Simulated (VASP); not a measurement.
# SiNi2 (P6_3/mmc) in VASP: a series of runs, part 2 of 2

VASP 6.6.1.

## (3) Single point, r2SCAN (biaxial strain in the a-b plane: -2.0 %)

POSCAR reads:

```
SiNi2
1.0
    3.7921545932      0.0000000000      0.0000000000
   -1.8960772966      3.2841022128      0.0000000000
    0.0000000000      0.0000000000      4.9859328691
Si Ni
2 4
Direct
    0.3333333333      0.6666666667      0.7500000000
    0.6666666667      0.3333333333      0.2500000000
    0.0000000000      0.0000000000      0.0000000000
    0.0000000000      0.0000000000      0.5000000000
    0.3333333333      0.6666666667      0.2500000000
    0.6666666667      0.3333333333      0.7500000000
```

INCAR.step1 reads:

```
PREC = Accurate
ENCUT = 520
ISMEAR = 0
SIGMA = 0.1
LREAL = False
LASPH = True
NELM = 80
NBANDS = 33
GGA = PE
ALGO = Normal
EDIFF = 1E-4
LWAVE = True
LCHARG = False
```

INCAR.step2 reads:

```
PREC = Accurate
ENCUT = 520
EDIFF = 1E-6
ISMEAR = 0
SIGMA = 0.1
LREAL = False
LASPH = True
NELM = 80
ALGO = Normal
ISIF = 2
LWAVE = False
LCHARG = False
METAGGA = R2SCAN
LMIXTAU = True
NBANDS = 33
ISTART = 1
```

KPOINTS reads:

```
regular mesh
0
Gamma
  12 12 8
```

Potentials or basis: VASP PAW PBE potentials, release 64 (Si, Ni).

The run is started by

```
cat potpaw_PBE.64/Si/POTCAR potpaw_PBE.64/Ni/POTCAR > POTCAR
cp INCAR.step1 INCAR
mpirun -np 1 vasp_std > vasp.out
cp INCAR.step2 INCAR
mpirun -np 1 vasp_std > vasp.out
```

OUTCAR:

```text
PREC = Accurate
   ENCUT = 520
   EDIFF = 1E-6
   ISMEAR = 0
   LREAL = False
   LASPH = True
   NELM = 80
   ISIF = 2
   METAGGA = R2SCAN
   ISTART = 1

 ion  position               nearest neighbor table
   1  0.333  0.667  0.750-   6 2.19   6 2.19   6 2.19   5 2.49   5 2.49   3 2.52   4 2.52   4 2.52
                             3 2.52   4 2.52   3 2.52
   2  0.667  0.333  0.250-   5 2.19   5 2.19   5 2.19   6 2.49   6 2.49   3 2.52   4 2.52   3 2.52
                             4 2.52   3 2.52   4 2.52
   3  0.000  0.000  0.000-   4 2.49   4 2.49   1 2.52   5 2.52   6 2.52   2 2.52   2 2.52   6 2.52
                             1 2.52   5 2.52   2 2.52   6 2.52   1 2.52   5 2.52
   4  0.000  0.000  0.500-   3 2.49   3 2.49   1 2.52   5 2.52   6 2.52   2 2.52   2 2.52   6 2.52
                             1 2.52   5 2.52   2 2.52   6 2.52   1 2.52   5 2.52
   5  0.333  0.667  0.250-   2 2.19   2 2.19   2 2.19   1 2.49   1 2.49   3 2.52   4 2.52   4 2.52
                             3 2.52   4 2.52   3 2.52
   6  0.667  0.333  0.750-   1 2.19   1 2.19   1 2.19   2 2.49   2 2.49   3 2.52   4 2.52   3 2.52
                             4 2.52   3 2.52   4 2.52

  LATTYP: Found a hexagonal cell.
 ALAT       =     3.7921545932
 C/A-ratio  =     1.3148021122

  Lattice vectors:

 A1 = (   3.7921545932,   0.0000000000,   0.0000000000)
 A2 = (  -1.8960772966,   3.2841022128,   0.0000000000)
 A3 = (   0.0000000000,   0.0000000000,   4.9859328691)

Analysis of symmetry for initial positions (statically):
=====================================================================
 Subroutine PRICEL returns:
 Original cell was already a primitive cell.

 Routine SETGRP: Setting up the symmetry group for a
 hexagonal supercell.

 Subroutine GETGRP returns: Found 24 space group operations
 (whereof 12 operations were pure point group operations)
 out of a pool of 24 trial point group operations.

The static configuration has the point symmetry D_3d.
 The point group associated with its full space group is D_6h.

Analysis of symmetry for dynamics (positions and initial velocities):
=====================================================================
 Subroutine PRICEL returns:
 Original cell was already a primitive cell.

 Routine SETGRP: Setting up the symmetry group for a
 hexagonal supercell.

 Subroutine GETGRP returns: Found 24 space group operations
 (whereof 12 operations were pure point group operations)
 out of a pool of 24 trial point group operations.

The dynamic configuration has the point symmetry D_3d.
 The point group associated with its full space group is D_6h.

 Subroutine INISYM returns: Found 24 space group operations
 (whereof 12 operations are pure point group operations),
 and found     1 'primitive' translations

----------------------------------------------------------------------------------------

                                     Primitive cell

  volume of cell :      62.0939

  direct lattice vectors                    reciprocal lattice vectors
     3.792154593  0.000000000  0.000000000     0.263702329  0.152248611  0.000000000
    -1.896077297  3.284102213  0.000000000     0.000000000  0.304497222  0.000000000
     0.000000000  0.000000000  4.985932869     0.000000000  0.000000000  0.200564273

  length of vectors
     3.792154593  3.792154593  4.985932869     0.304497222  0.304497222  0.200564273

  position of ions in fractional coordinates (direct lattice)
     0.333333333  0.666666667  0.750000000
[... 48 lines left out ...]
  0.416667 -0.000000  0.000000      6.000000
[... 16 lines left out ...]
  0.250000  0.000000  0.125000     12.000000
  0.333333  0.000000  0.125000     12.000000
 [... further k-points ...]
   k-points           NKPTS =     95   k-points in BZ     NKDIM =     95   number of bands    NBANDS=     33
   number of dos      NEDOS =    301   number of ions     NIONS =      6
   total plane-waves  NPLWV =  31360
   dimension x,y,z NGX =    28 NGY =   28 NGZ =   40
   dimension x,y,z NGXF=    56 NGYF=   56 NGZF=   80
   ions per type =               2   4
   NGX,Y,Z   is equivalent  to a cutoff of  12.28, 12.28, 13.34 a.u.
   NGXF,Y,Z  is equivalent  to a cutoff of  24.55, 24.55, 26.67 a.u.
 SYSTEM =  unknown system
   PREC   = accura    normal or accurate (medium, high low for compatibility)
   ISTART =      1    job   : 0-new  1-cont  2-samecut
   ICHARG =      0    charge: 1-file 2-atom 10-const
   ISPIN  =      1    spin polarized calculation?
   LNONCOLLINEAR =      F non collinear calculations
   LSORBIT =      F    spin-orbit coupling
   LASPH  =      T    aspherical Exc in radial PAW
   ENCUT  =  520.0 eV  38.22 Ry    6.18 a.u.   7.05  7.05  9.27*2*pi/ulx,y,z
   NELM   =     80;   NELMIN=  2; NELMDL=  0     # of ELM steps
   EDIFF  = 0.1E-05   stopping-criterion for ELM
   LREAL  =      F    real-space projection
   EDIFFG = 0.1E-04   stopping-criterion for IOM
   NSW    =      0    number of steps for IOM
   IBRION =     -1    ionic relax: 0-MD 1-quasi-New 2-CG
   NFREE  =      0    steps in history (QN), initial steepest desc. (CG)
   ISIF   =      2    stress and relaxation
   ISYM   =      2    0-nonsym 1-usesym 2-fastsym
   POTIM  = 0.5000    time-step for ionic-motion
   TEBEG  =    0.0;   TEEND  =   0.0 temperature during run
   PSTRESS=    0.0 pullay stress
   NELECT =      48.0000    total number of electrons
   NUPDOWN=      -1.0000    fix difference up-down
   EMIN   =  10.00;   EMAX   =-10.00  energy-range for DOS
   EFERMI =   0.00;   METHOD = LEGACY
   ISMEAR =     0;   SIGMA  =   0.10  broadening in eV -4-tet -1-fermi 0-gaus
   EFERMI_NEDOS =   21; number of points for ismear=-14 and -15
   IALGO  =     38    algorithm
   IMIX   =      4    mixing-type and parameters
     AMIX     =   0.40;   BMIX     =  1.00
     AMIX_MAG =   1.60;   BMIX_MAG =  1.00
  volume/ion in A,a.u.               =      10.35        69.84
  Fermi-wavevector in a.u.,A,eV,Ry     =   1.502469  2.839255 30.713972  2.257413
  Thomas-Fermi vector in A             =   2.613706
   LORBIT       =      0    0 simple, 1 ext, 2 COOP (PROOUT), +10 PAW based schemes
   METAGGA = R2SCAN    functional components
   LHFCALC =     F    Hartree Fock is set to
   AEXX    =    0.0000 exact exchange contribution
   IVDW    =     0    specifies the selected vdW correction
   LEPSILON=     F    determine dielectric tensor
   LRPA    =     F    only Hartree local field effects (RPA)
 non-spin polarized calculation
 Gauss-broadening in eV      SIGMA  =   0.10
  energy-cutoff  :      520.00
  volume of cell :       62.09
 maximum number of plane-waves:      1689
   NGX = 15   NGY = 15   NGZ = 19

 number of electron      47.9999963 magnetization

 Free energy of the ion-electron system (eV)
  ---------------------------------------------------
  ext. energy  EPLUGINS =         0.00000000
  ---------------------------------------------------
  free energy    TOTEN  =       -68.16834656 eV

  energy without entropy =      -68.15169652  energy(sigma->0) =      -68.16002154

 E-fermi :  11.7674     XC(G=0): -14.3188

 val. band max:       11.7587716774   @ k =   0.0000   0.0000   0.0000
 cond. band min:      11.7714897580   @ k =   0.2500   0.2500   0.5000
 fundamental gap:      0.0127180805
 Fermi energy:        11.7674279765

 k-point     1 :       0.0000    0.0000    0.0000
  band No.  band energies     occupation
      1      -1.8436      2.00000
      2       2.8267      2.00000
      3       4.5497      2.00000
      4       6.1457      2.00000
      5       6.1457      2.00000
      6       7.4075      2.00000
[... 853 lines left out ...]
     32      19.5859      0.00000
     33      20.9791      0.00000

 [... further k-points ...]

------------------------ aborting loop because EDIFF is reached ----------------------------------------

  FORCE on cell =-STRESS in cart. coord.  units (eV):
  Direction    XX          YY          ZZ          XY          YZ          ZX
  --------------------------------------------------------------------------------------
  -------------------------------------------------------------------------------------
  Total        4.6690304      4.6690304      0.5708725      0.0000000      0.0000000      0.0000000
  in kB      120.4725640    120.4725640     14.7299255      0.0000000      0.0000000      0.0000000
  external PRESSURE =      85.2250179 kB  Pullay stress =       0.0000000 kB

 VOLUME and BASIS-vectors are now :
 -----------------------------------------------------------------------------
  energy-cutoff  :      520.00
  volume of cell :       62.09
      direct lattice vectors                 reciprocal lattice vectors
     3.792154593  0.000000000  0.000000000     0.263702329  0.152248611  0.000000000
    -1.896077297  3.284102213  0.000000000     0.000000000  0.304497222  0.000000000
     0.000000000  0.000000000  4.985932869     0.000000000  0.000000000  0.200564273

 POSITION                                       TOTAL-FORCE (eV/Angst)
 -----------------------------------------------------------------------------------
     -0.00000      2.18940      3.73945        -0.000000      0.000000      0.000000
      1.89608      1.09470      1.24648        -0.000000      0.000000      0.000000
      0.00000      0.00000      0.00000        -0.000000      0.000000      0.000000
      0.00000      0.00000      2.49297        -0.000000      0.000000      0.000000
     -0.00000      2.18940      1.24648         0.000000      0.000000      0.000000
      1.89608      1.09470      3.73945        -0.000000     -0.000000      0.000000
 -----------------------------------------------------------------------------------
    total drift:                                0.000000     -0.000000      0.000000

  FREE ENERGIE OF THE ION-ELECTRON SYSTEM (eV)
  ---------------------------------------------------
  free  energy   TOTEN  =       -68.1683465618 eV

  energy  without entropy=      -68.1516965183  energy(sigma->0) =      -68.16002154
```

Wall time 5.9 min (1 thread of Intel Xeon 6975P-C (Granite Rapids), shared host); peak memory 0.28 GiB.

Results:

```
Free energy            : -68.1683 eV
Pressure               : 8.5 GPa
Band gap on the k mesh : zero (bands 24 and 25 overlap by 4.02 eV)
```

Stress tensor (GPa, compression positive):
```
12.05  0.00  0.00
 0.00 12.05  0.00
 0.00  0.00  1.47
```

Caveat: the cell differs from its parent crystal (biaxial strain in the a-b plane: -2.0 %); the stress differs along the axes, from 1 to 12 GPa; the PAW data sets were made with another functional, which shifts forces and pressure a little. Spin polarisation is off, so any magnetic state and its effect on volume and gap are missing.

## (4) Single point, r2SCAN (biaxial strain in the a-b plane: -2.0 %, then relaxed in part)

Edit POSCAR of step 3 so:

```diff
@@ -4,3 +4,3 @@
    -1.8960772966      3.2841022128      0.0000000000
-    0.0000000000      0.0000000000      4.9859328691
+    0.0000000000      0.0000000000      5.0028878158
 Si Ni
```

INCAR.step1 reads:

```
SYSTEM = SiNi2
ALGO = Normal
EDIFF = 1E-4
ENCUT = 520
GGA = PE
ISMEAR = 0
LASPH = .TRUE.
LCHARG = .FALSE.
LREAL = .FALSE.
LWAVE = .TRUE.
NBANDS = 33
NELM = 60
PREC = Accurate
SIGMA = 0.1
```

INCAR.step2 reads:

```
SYSTEM = SiNi2
ALGO = Normal
EDIFF = 1E-6
ENCUT = 520
ISIF = 2
ISMEAR = 0
ISTART = 1
LASPH = .TRUE.
LCHARG = .FALSE.
LMIXTAU = .TRUE.
LREAL = .FALSE.
LWAVE = .FALSE.
METAGGA = R2SCAN
NBANDS = 33
NELM = 60
PREC = Accurate
SIGMA = 0.1
```

KPOINTS reads:

```
k-points
0
G
  12 12 8
  0 0 0
```

The run is started by

```
cat potpaw_PBE.64/Si/POTCAR potpaw_PBE.64/Ni/POTCAR > POTCAR
cp INCAR.step1 INCAR
mpirun -np 1 vasp_std > vasp.out
cp INCAR.step2 INCAR
mpirun -np 1 vasp_std > vasp.out
```

Wall time 6.7 min (1 thread of Intel Xeon 6975P-C (Granite Rapids), shared host); peak memory 0.28 GiB.

It converged, with:

```yaml
Free_energy: -68.1695 eV
Pressure: 7.7 GPa
Band_gap_on_the_k_mesh: zero (bands 24 and 25 overlap by 4.02 eV)
```

Stress tensor (GPa, compression positive):
```
11.46  0.00  0.00
 0.00 11.46  0.00
 0.00  0.00  0.25
```

Levels at points of the mesh, in eV from the Fermi level:
```csv
k point,band 20,band 21,band 22,band 23,band 24,band 25,band 26,band 27,band 28,band 29
"(0.00, 0.00, 0.00)",-1.29,-0.65,-0.65,-0.02,3.16,3.16,3.27,3.27,3.56,3.76
"(0.50, 0.00, 0.00)",-1.65,-1.54,-1.30,-1.13,-0.72,-0.69,1.39,2.01,3.55,4.01
"(0.00, 0.00, 0.50)",-1.34,-1.34,-1.34,2.50,2.50,3.71,3.71,3.71,3.71,4.57
"(0.50, 0.00, 0.50)",-1.85,-1.36,-1.36,-1.01,-1.01,1.06,1.06,3.48,3.48,5.80
```

Caveat: the cell differs from its parent crystal (biaxial strain in the a-b plane: -2.0 %, then relaxed in part); the stress differs along the axes, from 0 to 11 GPa; the PAW data sets were made with another functional, which shifts forces and pressure a little. Spin polarisation is off, so any magnetic state and its effect on volume and gap are missing.

## (5) Summary

```tsv
cell	gap on the mesh (eV)	pressure (GPa)
a = 3.715, b = 3.715, c = 5.101 Å, angles 90.0, 90.0, 120.0°, 6 atoms	none	15.9
a = 3.792, b = 3.792, c = 4.986 Å, angles 90.0, 90.0, 120.0°, 6 atoms	none	8.5
a = 3.792, b = 3.792, c = 5.003 Å, angles 90.0, 90.0, 120.0°, 6 atoms	none	7.7
```

Alike in all rows: task single point; level r2SCAN; potentials or basis VASP PAW PBE potentials, release 64 (Si, Ni); no spin polarisation; k mesh 12 × 12 × 8; cutoff (eV) 520; smearing gaussian 0.1 eV.

Caveats: the PAW data sets were made with another functional, which shifts forces and pressure a little; the stress differs along the axes, from 0 to 24 GPa (at least some runs); the stress differs along the axes, from 1 to 12 GPa (at least some runs); the stress differs along the axes, from 0 to 11 GPa (at least some runs).

Absolute energies hang on the potentials; compare differences alone.
